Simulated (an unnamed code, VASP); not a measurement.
**InSb2: VASP beside the unnamed code**

```xyz
6
Lattice="0.0004 0.0016 3.3965 5.5422 0.0251 -0.0003 0.0443 9.1202 0.0028" Properties=species:S:1:pos:R:3 pbc="T T T"
In    0.0010   -0.1728    0.0068
In    2.7973    4.7455    0.0101
Sb    2.7768    1.7274    1.6971
Sb    0.0288    5.9322    1.7000
Sb    0.0133    2.8473    1.6899
Sb    2.8075    7.7620    1.6958
```

Change from the starting cell: cell x2, atoms moved at random (sigma 0.15 Å) and cell strained at random (1.5 %), then relaxed without symmetry.

Alike in both runs: functional PBE; k mesh 6 × 4 × 2; occupations gaussian, width 0.2 eV; no spin polarisation.

The unnamed code relaxed the structure, and its values are those at the end. VASP's run is a single point on that final structure, the one shown.

|  | VASP | unnamed code |
| --- | --- | --- |
| version | VASP 6.6.1 | unnamed code |
| potentials or method | VASP PAW PBE potentials, release 64 (In_d, Sb), cutoff 520 eV | scalar-relativistic, plane waves, PAW |
| valence electrons in the cell | 46 | 86 |

|  | VASP | unnamed code | unnamed code less VASP |
| --- | --- | --- | --- |
| gap on the k mesh at the Fermi level (eV) | none | none | - |
| pressure (GPa) | -0.1 | 0.0 | +0.05 |
| rms of the force components (eV/Å) | 0.012 | 0.012 | -0.0001 |

A gap of «none» marks a metal or a gap that the smearing closes. With one functional, cell and mesh, what is left measures potentials, basis and numerics. VASP's potentials hold 46 valence electrons a cell and the unnamed code's 86, so a difference there can come from the potentials and not from the codes.

Spin-orbit coupling is off throughout.

Cost of the runs:

|  | VASP | unnamed code |
| --- | --- | --- |
| wall time | not given | 178 s |
| run on | 1 core | 1 thread |
| processor | Intel Xeon 6975P-C (Granite Rapids) | Arm Neoverse V2 |
| launch command | `mpirun -np 1 vasp_std > vasp.out` | `dft run input.yaml --threads 1 --pin off --max-ram 2560MiB --backend cpu --events-out ev --progress --plain --runs-dir out` |

Each time is that of a single run on a shared host, so it is rough. The unnamed code's time covers its whole relaxation, of 9 steps. The unnamed code was a development build. These times show the scale of the cost.
